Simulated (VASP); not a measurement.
# NaCl (Fm-3m) in VASP: further runs

Runs on NaCl. Level: PBE. Tasks: single point, relaxation of cell and atoms.

Everything below comes from runs of VASP 6.6.1. Logs are shortened: lines on timing, memory, paths and dates and some standing lists are left out, and cuts for length are marked.

**1. The cell of the first run**

Symmetry: Fm-3m, No. 225, cubic system. The conventional cell has a = 5.286 Å, b = 5.286 Å, c = 5.286 Å, α = 90.00°, β = 90.00°, γ = 90.00°. Within 3.5 Å of Na (site symmetry m-3m) lie 6 Cl at 2.64 Å. Cl (site symmetry m-3m) has 6 Na at 2.64 Å within 3.5 Å.

**2. Single point, PBE**

Contents of INCAR:

```
ALGO = Normal ; EDIFF = 1E-6
ENCUT = 500 ; GGA = PE
GGA_COMPAT = False ; ISIF = 2
ISMEAR = 0 ; LASPH = True
LCHARG = False ; LREAL = False
LWAVE = False ; NBANDS = 14
NELM = 120 ; PREC = Accurate
SIGMA = 0.02
```

Contents of KPOINTS:

```
k-points
0
Gamma
  8 8 8
```

Contents of POSCAR:

```
NaCl
1.0
    0.0000000000      2.6430323312      2.6430323312
    2.6430323312      0.0000000000      2.6430323312
    2.6430323312      2.6430323312      0.0000000000
Na Cl
1 1
Direct
    0.0000000000      0.0000000000      0.0000000000
    0.5000000000      0.5000000000      0.5000000000
```

Potentials or basis: VASP PAW PBE potentials, release 64 (Na_pv, Cl).

Launch:

```bash
> cat potpaw_PBE.64/Na_pv/POTCAR potpaw_PBE.64/Cl/POTCAR > POTCAR
> mpirun -np 1 vasp_std > vasp.out
```

OUTCAR:

```text
EDIFF = 1E-6
   ENCUT = 500
   GGA = PE
   ISIF = 2
   ISMEAR = 0
   LASPH = True
   LREAL = False
   NELM = 120
   PREC = Accurate

 ion  position               nearest neighbor table
   1  0.000  0.000  0.000-   2 2.64   2 2.64   2 2.64   2 2.64   2 2.64   2 2.64
   2  0.500  0.500  0.500-   1 2.64   1 2.64   1 2.64   1 2.64   1 2.64   1 2.64

  LATTYP: Found a face centered cubic cell.
 ALAT       =     5.2860646624

  Lattice vectors:

 A1 = (   0.0000000000,   2.6430323312,   2.6430323312)
 A2 = (   2.6430323312,   0.0000000000,   2.6430323312)
 A3 = (   2.6430323312,   2.6430323312,   0.0000000000)

Analysis of symmetry for initial positions (statically):
=====================================================================
 Subroutine PRICEL returns:
 Original cell was already a primitive cell.

 Routine SETGRP: Setting up the symmetry group for a
 face centered cubic supercell.

 Subroutine GETGRP returns: Found 48 space group operations
 (whereof 48 operations were pure point group operations)
 out of a pool of 48 trial point group operations.

The static configuration has the point symmetry O_h .

Analysis of symmetry for dynamics (positions and initial velocities):
=====================================================================
 Subroutine PRICEL returns:
 Original cell was already a primitive cell.

 Routine SETGRP: Setting up the symmetry group for a
 face centered cubic supercell.

 Subroutine GETGRP returns: Found 48 space group operations
 (whereof 48 operations were pure point group operations)
 out of a pool of 48 trial point group operations.

The dynamic configuration has the point symmetry O_h .

 Subroutine INISYM returns: Found 48 space group operations
 (whereof 48 operations are pure point group operations),
 and found     1 'primitive' translations

----------------------------------------------------------------------------------------

                                     Primitive cell

  volume of cell :      36.9264

  direct lattice vectors                    reciprocal lattice vectors
     0.000000000  2.643032331  2.643032331    -0.189176649  0.189176649  0.189176649
     2.643032331  0.000000000  2.643032331     0.189176649 -0.189176649  0.189176649
     2.643032331  2.643032331  0.000000000     0.189176649  0.189176649 -0.189176649

  length of vectors
     3.737812169  3.737812169  3.737812169     0.327663568  0.327663568  0.327663568

  position of ions in fractional coordinates (direct lattice)
     0.000000000  0.000000000  0.000000000
     0.500000000  0.500000000  0.500000000

  ion indices of the primitive-cell ions
   primitive index   ion index
                 1           1
                 2           2

----------------------------------------------------------------------------------------

 KPOINTS: k-points

Automatic generation of k-mesh.
 Grid dimensions read from file:
 generate k-points for:    8    8    8

 Generating k-lattice:

  Cartesian coordinates                     Fractional coordinates (reciprocal lattice)
    -0.023647081  0.023647081  0.023647081     0.125000000  0.000000000  0.000000000
     0.023647081 -0.023647081  0.023647081     0.000000000  0.125000000  0.000000000
     0.023647081  0.023647081 -0.023647081     0.000000000  0.000000000  0.125000000

  Length of vectors
     0.040957946  0.040957946  0.040957946

  Shift w.r.t. Gamma in fractional coordinates (k-lattice)
     0.000000000  0.000000000  0.000000000

 Subroutine IBZKPT returns following result:
 ===========================================

 Found     29 irreducible k-points:

 Following reciprocal coordinates:
            Coordinates               Weight
  0.000000  0.000000  0.000000      1.000000
  0.125000  0.000000  0.000000      8.000000
  0.250000  0.000000  0.000000      8.000000
  0.375000  0.000000  0.000000      8.000000
  0.500000  0.000000  0.000000      4.000000
  0.125000  0.125000  0.000000      6.000000
[... 16 lines left out ...]
  0.500000  0.250000  0.125000     48.000000
 -0.375000  0.250000  0.125000     24.000000
 [... further k-points ...]
   k-points           NKPTS =     29   k-points in BZ     NKDIM =     29   number of bands    NBANDS=     14
   number of dos      NEDOS =    301   number of ions     NIONS =      2
   total plane-waves  NPLWV =  21952
   dimension x,y,z NGX =    28 NGY =   28 NGZ =   28
   dimension x,y,z NGXF=    56 NGYF=   56 NGZF=   56
   ions per type =               1   1
   NGX,Y,Z   is equivalent  to a cutoff of  12.45, 12.45, 12.45 a.u.
   NGXF,Y,Z  is equivalent  to a cutoff of  24.91, 24.91, 24.91 a.u.
 SYSTEM =  unknown system
   PREC   = accura    normal or accurate (medium, high low for compatibility)
   ISTART =      0    job   : 0-new  1-cont  2-samecut
   ICHARG =      2    charge: 1-file 2-atom 10-const
   ISPIN  =      1    spin polarized calculation?
   LNONCOLLINEAR =      F non collinear calculations
   LSORBIT =      F    spin-orbit coupling
   LASPH  =      T    aspherical Exc in radial PAW
   ENCUT  =  500.0 eV  36.75 Ry    6.06 a.u.   6.81  6.81  6.81*2*pi/ulx,y,z
   NELM   =    120;   NELMIN=  2; NELMDL= -5     # of ELM steps
   EDIFF  = 0.1E-05   stopping-criterion for ELM
   LREAL  =      F    real-space projection
   EDIFFG = 0.1E-04   stopping-criterion for IOM
   NSW    =      0    number of steps for IOM
   IBRION =     -1    ionic relax: 0-MD 1-quasi-New 2-CG
   NFREE  =      0    steps in history (QN), initial steepest desc. (CG)
   ISIF   =      2    stress and relaxation
   ISYM   =      2    0-nonsym 1-usesym 2-fastsym
   POTIM  = 0.5000    time-step for ionic-motion
   TEBEG  =    0.0;   TEEND  =   0.0 temperature during run
   PSTRESS=    0.0 pullay stress
   NELECT =      14.0000    total number of electrons
   NUPDOWN=      -1.0000    fix difference up-down
   EMIN   =  10.00;   EMAX   =-10.00  energy-range for DOS
   EFERMI =   0.00;   METHOD = LEGACY
   ISMEAR =     0;   SIGMA  =   0.02  broadening in eV -4-tet -1-fermi 0-gaus
   EFERMI_NEDOS =   21; number of points for ismear=-14 and -15
   IALGO  =     38    algorithm
   IMIX   =      4    mixing-type and parameters
     AMIX     =   0.40;   BMIX     =  1.00
     AMIX_MAG =   1.60;   BMIX_MAG =  1.00
  volume/ion in A,a.u.               =      18.46       124.60
  Fermi-wavevector in a.u.,A,eV,Ry     =   1.184873  2.239085 19.101537  1.403923
  Thomas-Fermi vector in A             =   2.321078
   LORBIT       =      0    0 simple, 1 ext, 2 COOP (PROOUT), +10 PAW based schemes
   GGA     = PE    functional components
   LHFCALC =     F    Hartree Fock is set to
   AEXX    =    0.0000 exact exchange contribution
   IVDW    =     0    specifies the selected vdW correction
   LEPSILON=     F    determine dielectric tensor
   LRPA    =     F    only Hartree local field effects (RPA)
 non-spin polarized calculation
 Gauss-broadening in eV      SIGMA  =   0.02
  energy-cutoff  :      500.00
  volume of cell :       36.93
 maximum number of plane-waves:       960
   NGX = 13   NGY = 13   NGZ = 13

 number of electron      13.9999993 magnetization

 Free energy of the ion-electron system (eV)
  ---------------------------------------------------
  ext. energy  EPLUGINS =         0.00000000
  ---------------------------------------------------
  free energy    TOTEN  =        -6.56710306 eV

  energy without entropy =       -6.56710306  energy(sigma->0) =       -6.56710306

 E-fermi :   0.7649     XC(G=0):  -9.0315

 val. band max:        0.5600569688   @ k =   0.0000   0.0000   0.0000
 cond. band min:       6.5309145867   @ k =   0.0000   0.0000   0.0000
 fundamental gap:      5.9708576179
 Fermi energy:         0.7649435576

 k-point     1 :       0.0000    0.0000    0.0000
  band No.  band energies     occupation
      1     -19.9689      2.00000
      2     -19.9689      2.00000
      3     -19.9689      2.00000
      4     -12.6309      2.00000
      5       0.5601      2.00000
      6       0.5601      2.00000
      7       0.5601      2.00000
      8       6.5309      0.00000
      9      11.8119      0.00000
     10      11.8119      0.00000
     11      11.8119      0.00000
     12      14.2511      0.00000
     13      14.2511      0.00000
     14      16.1801      0.00000

 k-point     2 :       0.1250    0.0000    0.0000
  band No.  band energies     occupation
      1     -19.9798      2.00000
      2     -19.9695      2.00000
      3     -19.9695      2.00000
      4     -12.5497      2.00000
      5       0.0674      2.00000
      6       0.4980      2.00000
      7       0.4980      2.00000
      8       7.1029      0.00000
      9      11.3017      0.00000
     10      12.0585      0.00000
     11      12.0585      0.00000
     12      14.0628      0.00000
     13      14.0628      0.00000
     14      17.3146      0.00000

 k-point     3 :       0.2500    0.0000    0.0000
  band No.  band energies     occupation
      1     -20.0059      2.00000
      2     -19.9710      2.00000
      3     -19.9710      2.00000
      4     -12.3456      2.00000
      5      -0.9067      2.00000
      6       0.3544      2.00000
      7       0.3544      2.00000
      8       8.0124      0.00000
      9      11.0725      0.00000
     10      12.2959      0.00000
     11      12.2959      0.00000
     12      14.3597      0.00000
     13      14.3597      0.00000
     14      17.7508      0.00000

 k-point     4 :       0.3750    0.0000    0.0000
  band No.  band energies     occupation
      1     -20.0312      2.00000
      2     -19.9725      2.00000
      3     -19.9725      2.00000
      4     -12.1284      2.00000
      5      -1.7213      2.00000
      6       0.2187      2.00000
      7       0.2187      2.00000
      8       8.1992      0.00000
      9      12.0843      0.00000
     10      12.0920      0.00000
     11      12.0920      0.00000
     12      15.8887      0.00000
     13      15.8887      0.00000
     14      17.1280      0.00000

 k-point     5 :       0.5000    0.0000    0.0000
  band No.  band energies     occupation
      1     -20.0416      2.00000
      2     -19.9732      2.00000
      3     -19.9732      2.00000
      4     -12.0339      2.00000
      5      -2.0319      2.00000
      6       0.1645      2.00000
      7       0.1645      2.00000
      8       8.1478      0.00000
      9      11.9706      0.00000
     10      11.9706      0.00000
     11      12.8734      0.00000
[... 276 lines left out ...]
 k-point    22 :       0.3750    0.2500    0.1250
  band No.  band energies     occupation
      1     -20.0092      2.00000
      2     -19.9812      2.00000
      3     -19.9738      2.00000
      4     -12.2170      2.00000
      5      -1.1111      2.00000
      6      -0.0909      2.00000
      7       0.1927      2.00000
      8       9.0763      0.00000
      9       9.9992      0.00000
     10      11.6919      0.00000
     11      13.4776      0.00000
     12      13.6513      0.00000
     13      16.1055      0.00000
     14      20.3393      0.00000

 k-point    23 :       0.5000    0.2500    0.1250
  band No.  band energies     occupation
      1     -20.0211      2.00000
      2     -19.9860      2.00000
      3     -19.9765      2.00000
      4     -12.0583      2.00000
      5      -1.5106      2.00000
      6      -0.3975      2.00000
      7       0.0417      2.00000
      8       9.3933      0.00000
      9      10.8263      0.00000
     10      11.0477      0.00000
     11      13.1969      0.00000
     12      15.1135      0.00000
     13      18.0170      0.00000
     14      18.2592      0.00000

 k-point    24 :      -0.3750    0.2500    0.1250
  band No.  band energies     occupation
      1     -20.0263      2.00000
      2     -19.9871      2.00000
      3     -19.9783      2.00000
      4     -11.9903      2.00000
      5      -1.6750      2.00000
      6      -0.5067      2.00000
      7      -0.0302      2.00000
      8       9.3608      0.00000
      9      10.7564      0.00000
     10      11.7795      0.00000
     11      12.9873      0.00000
     12      15.9108      0.00000
     13      17.5350      0.00000
     14      18.4164      0.00000

 [... further k-points ...]
[... 5 lines left out ...]
  --------------------------------------------------------------------------------------
  -------------------------------------------------------------------------------------
  Total        2.0576326      2.0576326      2.0576326      0.0000000      0.0000000      0.0000000
  in kB       89.2772876     89.2772876     89.2772876      0.0000000      0.0000000      0.0000000
  external PRESSURE =      89.2772876 kB  Pullay stress =       0.0000000 kB

 VOLUME and BASIS-vectors are now :
 -----------------------------------------------------------------------------
  energy-cutoff  :      500.00
  volume of cell :       36.93
      direct lattice vectors                 reciprocal lattice vectors
     0.000000000  2.643032331  2.643032331    -0.189176649  0.189176649  0.189176649
     2.643032331  0.000000000  2.643032331     0.189176649 -0.189176649  0.189176649
     2.643032331  2.643032331  0.000000000     0.189176649  0.189176649 -0.189176649

 POSITION                                       TOTAL-FORCE (eV/Angst)
 -----------------------------------------------------------------------------------
      0.00000      0.00000      0.00000        -0.000000     -0.000000      0.000000
      2.64303      2.64303      2.64303         0.000000      0.000000     -0.000000
 -----------------------------------------------------------------------------------
    total drift:                                0.000000      0.000000      0.000000

  FREE ENERGIE OF THE ION-ELECTRON SYSTEM (eV)
  ---------------------------------------------------
  free  energy   TOTEN  =        -6.5671030629 eV

  energy  without entropy=       -6.5671030629  energy(sigma->0) =       -6.56710306
```

Wall time 12 s (1 thread of Intel Xeon 8481C, shared host); peak memory 0.15 GiB.

What came out:

* Free energy: -6.5671 eV
* Pressure: 8.9 GPa
* Band gap on the k mesh: 5.97 eV

Levels at points of the mesh, in eV from the valence-band top:
| k point | band 3 | band 4 | band 5 | band 6 | band 7 | band 8 | band 9 | band 10 | band 11 | band 12 |
| --- | --- | --- | --- | --- | --- | --- | --- | --- | --- | --- |
| (0.00, 0.00, 0.00) | -20.53 | -13.19 | 0.00 | 0.00 | 0.00 | 5.97 | 11.25 | 11.25 | 11.25 | 13.69 |
| (0.50, 0.00, 0.00) | -20.53 | -12.59 | -2.59 | -0.40 | -0.40 | 7.59 | 11.41 | 11.41 | 12.31 | 16.33 |
| (0.50, 0.50, 0.00) | -20.55 | -12.55 | -2.24 | -0.81 | -0.81 | 7.82 | 8.09 | 12.80 | 15.96 | 16.63 |

Caveat: the cell stands under pressure. As with any semilocal functional, this PBE gap is likely too small.

[end of part 1 of 2]
